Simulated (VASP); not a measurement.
Here is a VASP 6.6.1 calculation.

The input INCAR:

```
SYSTEM = CdSe4
PREC = Accurate ; ENCUT = 500
EDIFF = 1E-6 ; ISMEAR = 0
SIGMA = 0.1 ; LREAL = .False.
LASPH = .True. ; NELM = 120
ALGO = Normal ; ISIF = 2
LWAVE = .False. ; LCHARG = .False.
GGA = PE ; NBANDS = 26
GGA_COMPAT = .False.
```

The input KPOINTS:

```
regular mesh
0
Gamma
  4 4 4
  0 0 0
```

The input POSCAR:

```
CdSe4
1.0
   -2.7725044691      2.7725044691      4.4529152823
    2.7725044691     -2.7725044691      4.4529152823
    2.7725044691      2.7725044691     -4.4529152823
Cd Se
1 4
Direct
    0.5000000000      0.5000000000      0.0000000000
    0.0000000000      0.0000000000      0.5000000000
    0.5000000000      0.5000000000      0.5000000000
    0.0000000000      0.5000000000      0.0000000000
    0.5000000000      0.0000000000      0.0000000000
```

Potentials or basis: VASP PAW PBE potentials, release 64 (Cd, Se).

Run with:

```console
$ cat potpaw_PBE.64/Cd/POTCAR potpaw_PBE.64/Se/POTCAR > POTCAR
$ mpirun -np 1 vasp_std > vasp.out
```

Task: Estimate the band gap on the k mesh.

Result: Zero (bands 18 and 19 overlap by 4.20 eV).

Task: Predict the pressure.

Result: 0.5 GPa.

Stress tensor (GPa, compression positive):
```
0.53 0.00 0.00
0.00 0.53 0.00
0.00 0.00 0.35
```

Time and hardware: the PBE single point behind this (5 atoms in its input) took 52 s (wall time) on one MPI rank of Intel Xeon 8481C. The host was shared with other jobs, which can slow a run.
